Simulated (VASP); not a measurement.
# Al2O3 (R-3c) in VASP: further runs

Runs on Al2O3. Level: LDA. Tasks: single point.

All numbers are computed with VASP 6.6.1; they aren't measurements. Logs are shortened: lines on timing, memory, paths and dates and some standing lists are left out, and cuts for length are marked.

## (1) The cell of the first run

The structure is trigonal, space group R-3c (No. 167). The conventional cell has a = 4.729 Å, b = 4.729 Å, c = 12.890 Å, α = 90.00°, β = 90.00°, γ = 120.00°. Al (site symmetry 3) has 6 O at 1.84 to 1.95 Å within 2.4 Å. O (site symmetry 2) has 4 Al at 1.84 to 1.95 Å within 2.4 Å.

## (2) Single point, LDA

File INCAR:

```
  PREC = Accurate
  ENCUT = 600
  EDIFF = 1E-6
  ISMEAR = 0
  SIGMA = 0.02
  LREAL = F
  LASPH = T
  NELM = 120
  ALGO = Normal
  ISIF = 2
  LWAVE = F
  LCHARG = F
  GGA = CA
  NBANDS = 35
  GGA_COMPAT = F
```

File KPOINTS:

```
regular mesh
0
Gamma
  6 6 6
```

File POSCAR:

```
Al2O3
1.0
    2.3643500267      1.3650581079      4.2967120094
   -2.3643500267      1.3650581079      4.2967120094
    0.0000000000     -2.7301162652      4.2967119936
Al O
4 6
Direct
    0.3519805804      0.3519805804      0.3519805804
    0.1480194196      0.1480194196      0.1480194196
    0.6480194196      0.6480194196      0.6480194196
    0.8519805804      0.8519805804      0.8519805804
    0.5558300462      0.9441699538      0.2500000000
    0.2500000000      0.5558300462      0.9441699538
    0.9441699538      0.2500000000      0.5558300462
    0.4441699538      0.0558300462      0.7500000000
    0.7500000000      0.4441699538      0.0558300462
    0.0558300462      0.7500000000      0.4441699538
```

Potentials or basis: VASP PAW LDA potentials, release 64 (Al, O).

Command:

```console
cat potpaw_LDA.64/Al/POTCAR potpaw_LDA.64/O/POTCAR > POTCAR
mpirun -np 1 vasp_std > vasp.out
```

OUTCAR:

```text
PREC = Accurate
   ENCUT = 600
   EDIFF = 1E-6
   ISMEAR = 0
   LREAL = F
   LASPH = T
   NELM = 120
   ISIF = 2
   GGA = CA

 ion  position               nearest neighbor table
   1  0.352  0.352  0.352-   8 1.84  10 1.84   9 1.84   6 1.95   5 1.95   7 1.95   2 2.63   3 2.77
                             3 2.77   3 2.77   2 3.20   2 3.20   2 3.20
   2  0.148  0.148  0.148-   8 1.84   9 1.84  10 1.84   7 1.95   5 1.95   6 1.95   1 2.63   4 2.77
                             4 2.77   4 2.77   1 3.20   1 3.20   1 3.20
   3  0.648  0.648  0.648-   5 1.84   7 1.84   6 1.84   9 1.95   8 1.95  10 1.95   4 2.63   1 2.77
                             1 2.77   1 2.77   4 3.20   4 3.20   4 3.20
   4  0.852  0.852  0.852-   5 1.84   6 1.84   7 1.84  10 1.95   8 1.95   9 1.95   3 2.63   2 2.77
                             2 2.77   2 2.77   3 3.20   3 3.20   3 3.20
   5  0.556  0.944  0.250-   3 1.84   4 1.84   1 1.95   2 1.95
   6  0.250  0.556  0.944-   4 1.84   3 1.84   1 1.95   2 1.95
   7  0.944  0.250  0.556-   3 1.84   4 1.84   2 1.95   1 1.95
   8  0.444  0.056  0.750-   1 1.84   2 1.84   3 1.95   4 1.95
   9  0.750  0.444  0.056-   2 1.84   1 1.84   3 1.95   4 1.95
  10  0.056  0.750  0.444-   1 1.84   2 1.84   4 1.95   3 1.95

  LATTYP: Found a trigonal (rhomboedric) cell.
 ALAT       =     5.0907041535
 COS(alpha) =     0.5685824371

  Lattice vectors:

 A1 = (   2.3643500267,   1.3650581079,   4.2967120094)
 A2 = (  -2.3643500267,   1.3650581079,   4.2967120094)
 A3 = (   0.0000000000,  -2.7301162652,   4.2967119936)

Analysis of symmetry for initial positions (statically):
=====================================================================
 Subroutine PRICEL returns:
 Original cell was already a primitive cell.

 Routine SETGRP: Setting up the symmetry group for a
 trigonal (rhombohedral) supercell.

 Subroutine GETGRP returns: Found 12 space group operations
 (whereof  6 operations were pure point group operations)
 out of a pool of 12 trial point group operations.

The static configuration has the point symmetry S_6 .
 The point group associated with its full space group is D_3d.

Analysis of symmetry for dynamics (positions and initial velocities):
=====================================================================
 Subroutine PRICEL returns:
 Original cell was already a primitive cell.

 Routine SETGRP: Setting up the symmetry group for a
 trigonal (rhombohedral) supercell.

 Subroutine GETGRP returns: Found 12 space group operations
 (whereof  6 operations were pure point group operations)
 out of a pool of 12 trial point group operations.

The dynamic configuration has the point symmetry S_6 .
 The point group associated with its full space group is D_3d.

 Subroutine INISYM returns: Found 12 space group operations
 (whereof  6 operations are pure point group operations),
 and found     1 'primitive' translations

----------------------------------------------------------------------------------------

                                     Primitive cell

  volume of cell :      83.2052

  direct lattice vectors                    reciprocal lattice vectors
     2.364350027  1.365058108  4.296712009     0.211474610  0.122094923  0.077578701
    -2.364350027  1.365058108  4.296712009    -0.211474610  0.122094923  0.077578701
     0.000000000 -2.730116265  4.296711994     0.000000000 -0.244189846  0.077578699

  length of vectors
     5.090704153  5.090704153  5.090704153     0.256216970  0.256216970  0.256216970

  position of ions in fractional coordinates (direct lattice)
     0.351980580  0.351980580  0.351980580
     0.148019420  0.148019420  0.148019420
     0.648019420  0.648019420  0.648019420
     0.851980580  0.851980580  0.851980580
     0.555830046  0.944169954  0.250000000
     0.250000000  0.555830046  0.944169954
     0.944169954  0.250000000  0.555830046
     0.444169954  0.055830046  0.750000000
     0.750000000  0.444169954  0.055830046
     0.055830046  0.750000000  0.444169954

  ion indices of the primitive-cell ions
   primitive index   ion index
                 1           1
                 2           2
                 3           3
                 4           4
                 5           5
                 6           6
                 7           7
                 8           8
                 9           9
                10          10

----------------------------------------------------------------------------------------

 KPOINTS: regular mesh

Automatic generation of k-mesh.
 Grid dimensions read from file:
 generate k-points for:    6    6    6

 Generating k-lattice:

  Cartesian coordinates                     Fractional coordinates (reciprocal lattice)
     0.035245768  0.020349154  0.012929783     0.166666667  0.000000000 -0.000000000
    -0.035245768  0.020349154  0.012929783     0.000000000  0.166666667 -0.000000000
     0.000000000 -0.040698308  0.012929783    -0.000000000 -0.000000000  0.166666667

  Length of vectors
     0.042702828  0.042702828  0.042702828

  Shift w.r.t. Gamma in fractional coordinates (k-lattice)
     0.000000000  0.000000000  0.000000000

 Subroutine IBZKPT returns following result:
 ===========================================

 Found     32 irreducible k-points:

 Following reciprocal coordinates:
            Coordinates               Weight
  0.000000  0.000000  0.000000      1.000000
  0.166667  0.000000 -0.000000      6.000000
  0.333333  0.000000 -0.000000      6.000000
  0.500000 -0.000000  0.000000      3.000000
  0.166667  0.166667 -0.000000      6.000000
  0.333333  0.166667  0.000000     12.000000
[... 16 lines left out ...]
  0.500000  0.500000  0.166667      6.000000
 -0.333333  0.500000  0.166667     12.000000
 [... further k-points ...]
   k-points           NKPTS =     32   k-points in BZ     NKDIM =     32   number of bands    NBANDS=     35
   number of dos      NEDOS =    301   number of ions     NIONS =     10
   total plane-waves  NPLWV =  74088
   dimension x,y,z NGX =    42 NGY =   42 NGZ =   42
   dimension x,y,z NGXF=    84 NGYF=   84 NGZF=   84
   ions per type =               4   6
   NGX,Y,Z   is equivalent  to a cutoff of  13.72, 13.72, 13.72 a.u.
   NGXF,Y,Z  is equivalent  to a cutoff of  27.43, 27.43, 27.43 a.u.
 SYSTEM =  unknown system
   PREC   = accura    normal or accurate (medium, high low for compatibility)
   ISTART =      0    job   : 0-new  1-cont  2-samecut
   ICHARG =      2    charge: 1-file 2-atom 10-const
   ISPIN  =      1    spin polarized calculation?
   LNONCOLLINEAR =      F non collinear calculations
   LSORBIT =      F    spin-orbit coupling
   LASPH  =      T    aspherical Exc in radial PAW
   ENCUT  =  600.0 eV  44.10 Ry    6.64 a.u.  10.17 10.17 10.17*2*pi/ulx,y,z
   NELM   =    120;   NELMIN=  2; NELMDL= -5     # of ELM steps
   EDIFF  = 0.1E-05   stopping-criterion for ELM
   LREAL  =      F    real-space projection
   EDIFFG = 0.1E-04   stopping-criterion for IOM
   NSW    =      0    number of steps for IOM
   IBRION =     -1    ionic relax: 0-MD 1-quasi-New 2-CG
   NFREE  =      0    steps in history (QN), initial steepest desc. (CG)
   ISIF   =      2    stress and relaxation
   ISYM   =      2    0-nonsym 1-usesym 2-fastsym
   POTIM  = 0.5000    time-step for ionic-motion
   TEBEG  =    0.0;   TEEND  =   0.0 temperature during run
   PSTRESS=    0.0 pullay stress
   NELECT =      48.0000    total number of electrons
   NUPDOWN=      -1.0000    fix difference up-down
   EMIN   =  10.00;   EMAX   =-10.00  energy-range for DOS
   EFERMI =   0.00;   METHOD = LEGACY
   ISMEAR =     0;   SIGMA  =   0.02  broadening in eV -4-tet -1-fermi 0-gaus
   EFERMI_NEDOS =   21; number of points for ismear=-14 and -15
   IALGO  =     38    algorithm
   IMIX   =      4    mixing-type and parameters
     AMIX     =   0.40;   BMIX     =  1.00
     AMIX_MAG =   1.60;   BMIX_MAG =  1.00
  volume/ion in A,a.u.               =       8.32        56.15
  Fermi-wavevector in a.u.,A,eV,Ry     =   1.362820  2.575356 25.269799  1.857278
  Thomas-Fermi vector in A             =   2.489276
   LORBIT       =      0    0 simple, 1 ext, 2 COOP (PROOUT), +10 PAW based schemes
   GGA     = CA    functional components
   LHFCALC =     F    Hartree Fock is set to
   AEXX    =    0.0000 exact exchange contribution
   IVDW    =     0    specifies the selected vdW correction
   LEPSILON=     F    determine dielectric tensor
   LRPA    =     F    only Hartree local field effects (RPA)
 non-spin polarized calculation
 Gauss-broadening in eV      SIGMA  =   0.02
  energy-cutoff  :      600.00
  volume of cell :       83.21
 maximum number of plane-waves:      2799
 NGX is ok and might be reduce to    42

 number of electron      48.0000003 magnetization

 Free energy of the ion-electron system (eV)
  ---------------------------------------------------
  ext. energy  EPLUGINS =         0.00000000
  ---------------------------------------------------
  free energy    TOTEN  =       -83.12602526 eV

  energy without entropy =      -83.12602526  energy(sigma->0) =      -83.12602526

 E-fermi :   6.1524     XC(G=0): -12.2701

 val. band max:        6.0676544506   @ k =   0.0000   0.0000   0.0000
 cond. band min:      12.5143269754   @ k =   0.0000   0.0000   0.0000
 fundamental gap:      6.4466725248
 Fermi energy:         6.1524414269

 k-point     1 :       0.0000    0.0000    0.0000
  band No.  band energies     occupation
      1     -13.1223      2.00000
      2     -10.6032      2.00000
      3     -10.2967      2.00000
      4     -10.2967      2.00000
      5      -9.9540      2.00000
      6      -9.9540      2.00000
[... 27 lines left out ...]
     34      19.8287      0.00000
     35      20.6585      0.00000

 k-point     2 :       0.1667    0.0000   -0.0000
  band No.  band energies     occupation
      1     -12.9705      2.00000
      2     -10.6889      2.00000
      3     -10.3860      2.00000
      4     -10.3278      2.00000
      5     -10.0285      2.00000
      6      -9.9649      2.00000
[... 27 lines left out ...]
     34      19.0810      0.00000
     35      20.3484      0.00000

 k-point     3 :       0.3333    0.0000   -0.0000
  band No.  band energies     occupation
      1     -12.5376      2.00000
      2     -11.1954      2.00000
      3     -10.3594      2.00000
      4     -10.3298      2.00000
      5     -10.1854      2.00000
      6     -10.0360      2.00000
[... 27 lines left out ...]
     34      19.4740      0.00000
     35      19.6286      0.00000

 k-point     4 :       0.5000   -0.0000    0.0000
  band No.  band energies     occupation
      1     -11.8974      2.00000
      2     -11.8974      2.00000
      3     -10.3156      2.00000
      4     -10.3156      2.00000
      5     -10.1772      2.00000
      6     -10.1772      2.00000
[... 27 lines left out ...]
     34      18.7641      0.00000
     35      19.1510      0.00000

 k-point     5 :       0.1667    0.1667   -0.0000
  band No.  band energies     occupation
      1     -12.9291      2.00000
      2     -10.6974      2.00000
      3     -10.4247      2.00000
      4     -10.3252      2.00000
      5     -10.1006      2.00000
      6      -9.9375      2.00000
[... 638 lines left out ...]
 k-point    22 :      -0.1667    0.3333    0.1667
  band No.  band energies     occupation
      1     -12.1915      2.00000
      2     -11.1786      2.00000
      3     -10.7237      2.00000
      4     -10.5676      2.00000
      5     -10.1885      2.00000
      6     -10.0093      2.00000
[... 27 lines left out ...]
     34      19.3283      0.00000
     35      19.5364      0.00000

 k-point    23 :       0.5000    0.5000    0.1667
  band No.  band energies     occupation
      1     -12.0312      2.00000
      2     -11.2742      2.00000
      3     -10.8869      2.00000
      4     -10.6242      2.00000
      5     -10.2149      2.00000
      6      -9.9034      2.00000
[... 27 lines left out ...]
     34      19.3634      0.00000
     35      19.8024      0.00000

 k-point    24 :      -0.3333    0.5000    0.1667
  band No.  band energies     occupation
      1     -11.7299      2.00000
      2     -11.3251      2.00000
      3     -11.0514      2.00000
      4     -10.8062      2.00000
      5     -10.1587      2.00000
      6      -9.9291      2.00000
[... 27 lines left out ...]
     34      19.3875      0.00000
     35      19.5830      0.00000

 [... further k-points ...]

------------------------ aborting loop because EDIFF is reached ----------------------------------------

  FORCE on cell =-STRESS in cart. coord.  units (eV):
  Direction    XX          YY          ZZ          XY          YZ          ZX
  --------------------------------------------------------------------------------------
  -------------------------------------------------------------------------------------
  Total        0.2999632      0.2999632      0.2045302      0.0000000      0.0000000      0.0000000
  in kB        5.7760124      5.7760124      3.9383803      0.0000000      0.0000000      0.0000000
  external PRESSURE =       5.1634684 kB  Pullay stress =       0.0000000 kB

 VOLUME and BASIS-vectors are now :
 -----------------------------------------------------------------------------
  energy-cutoff  :      600.00
  volume of cell :       83.21
      direct lattice vectors                 reciprocal lattice vectors
     2.364350027  1.365058108  4.296712009     0.211474610  0.122094923  0.077578701
    -2.364350027  1.365058108  4.296712009    -0.211474610  0.122094923  0.077578701
     0.000000000 -2.730116265  4.296711994     0.000000000 -0.244189846  0.077578699

 POSITION                                       TOTAL-FORCE (eV/Angst)
 -----------------------------------------------------------------------------------
      0.00000     -0.00000      4.53708         0.000000      0.000000     -0.001374
      0.00000     -0.00000      1.90799         0.000000     -0.000000      0.001374
      0.00000     -0.00000      8.35306         0.000000     -0.000000      0.001374
      0.00000     -0.00000     10.98215         0.000000      0.000000     -0.001374
     -0.91817      1.36506      7.51925        -0.005331      0.000000      0.000000
     -0.72309     -1.47769      7.51925         0.002666     -0.004617     -0.000000
      1.64126      0.11263      7.51925         0.002666      0.004617      0.000000
      0.91817     -1.36506      5.37089         0.005331      0.000000      0.000000
      0.72309      1.47769      5.37089        -0.002666      0.004617      0.000000
     -1.64126     -0.11263      5.37089        -0.002666     -0.004617     -0.000000
 -----------------------------------------------------------------------------------
    total drift:                                0.000000     -0.000000     -0.000000

  FREE ENERGIE OF THE ION-ELECTRON SYSTEM (eV)
  ---------------------------------------------------
  free  energy   TOTEN  =       -83.1260252585 eV

  energy  without entropy=      -83.1260252585  energy(sigma->0) =      -83.12602526
```

Run time: 2.3 min. Hardware: 1 thread of Intel Xeon (Emerald Rapids), shared host; peak memory 0.25 GiB.

Results:

* Free energy: -83.1260 eV
* Pressure: 0.5 GPa
* Largest force: 0.005 eV/Å
* Band gap on the k mesh: 6.45 eV

Forces on the atoms (eV/Å):
```
Al   0.000  0.000 -0.001
Al   0.000  0.000  0.001
Al   0.000  0.000  0.001
Al   0.000  0.000 -0.001
O   -0.005  0.000  0.000
O    0.003 -0.005  0.000
O    0.003  0.005  0.000
O    0.005  0.000  0.000
O   -0.003  0.005  0.000
O   -0.003 -0.005  0.000
```

Stress tensor (GPa, compression positive):
```
0.58 0.00 0.00
0.00 0.58 0.00
0.00 0.00 0.39
```

A k mesh can miss the band edges.

(Continued in part 2 of 2.)
